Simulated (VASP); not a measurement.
Set up this calculation in VASP 6.6.1, as the native input.

```yaml
Task: single point
Functional: PBE
Potentials_or_basis: VASP PAW PBE potentials, release 64 (Ta_pv, As)
Cutoff: 400 eV
k_mesh: 3 × 3 × 3
Occupations: fermi-dirac, width 0.1 eV
Spin: no spin polarisation
Dipole_correction: no
Further_INCAR_settings: ALGO = Normal; EDIFF = 1e-06; NBANDS = 48
```

The structure of Ta5As4 lies in POSCAR:

```
Ta5As4
1.0
    6.0101340000     -0.2013870000      0.0891340000
   -0.4661300000      5.9763100000     -1.0541820000
    0.4033930000      0.9049430000      4.5803600000
Ta As
5 4
Direct
    0.4968159174      0.6095902829      0.4547775532
    0.9363380228      0.8351392741      0.2704049981
    0.1896376983      0.2811628313      0.1434989017
    0.4312720574      0.1115048188      0.6389299901
    0.7426109175      0.3864268041      0.0155853033
    0.5649627372      0.9780801327      0.1340770336
    0.2834701524      0.6920478437      0.9544753145
    0.0544586930      0.5047575052      0.5860081206
    0.9738484408      0.0692051410      0.7202553526
```

These files were run (other wordings do the same):

INCAR

```
SYSTEM = Ta5As4
PREC = Accurate
ENCUT = 400
EDIFF = 1E-6
ISMEAR = -1
SIGMA = 0.1
LREAL = .False.
LASPH = .True.
NELM = 120
ALGO = Normal
ISIF = 2
LWAVE = .False.
LCHARG = .True.
GGA = PE
LELF = .True.
LVHAR = .True.
NBANDS = 48
GGA_COMPAT = .False.
```

KPOINTS

```
Automatic mesh
0
Gamma
  3 3 3
  0 0 0
```

Potentials or basis: VASP PAW PBE potentials, release 64 (Ta_pv, As).

Run with:

```sh
$ cat potpaw_PBE.64/Ta_pv/POTCAR potpaw_PBE.64/As/POTCAR > POTCAR
$ mpirun -np 1 vasp_std > vasp.out
```

It gave:

```yaml
Pressure: 0.2 GPa
Largest_force: 2.103 eV/Å
Band_gap_on_the_k_mesh: zero (an odd number of electrons rules out a gap without spin polarisation)
```

Caveat: the k points lie up to 0.45 Å⁻¹ apart, too coarse for converged energies and pressures of a metal; spin-orbit coupling is left out, which moves the levels of the heavy elements.

Wall time 2.8 min on 1 thread of Intel Xeon 8259CL, on a shared host, peak memory 0.24 GiB.
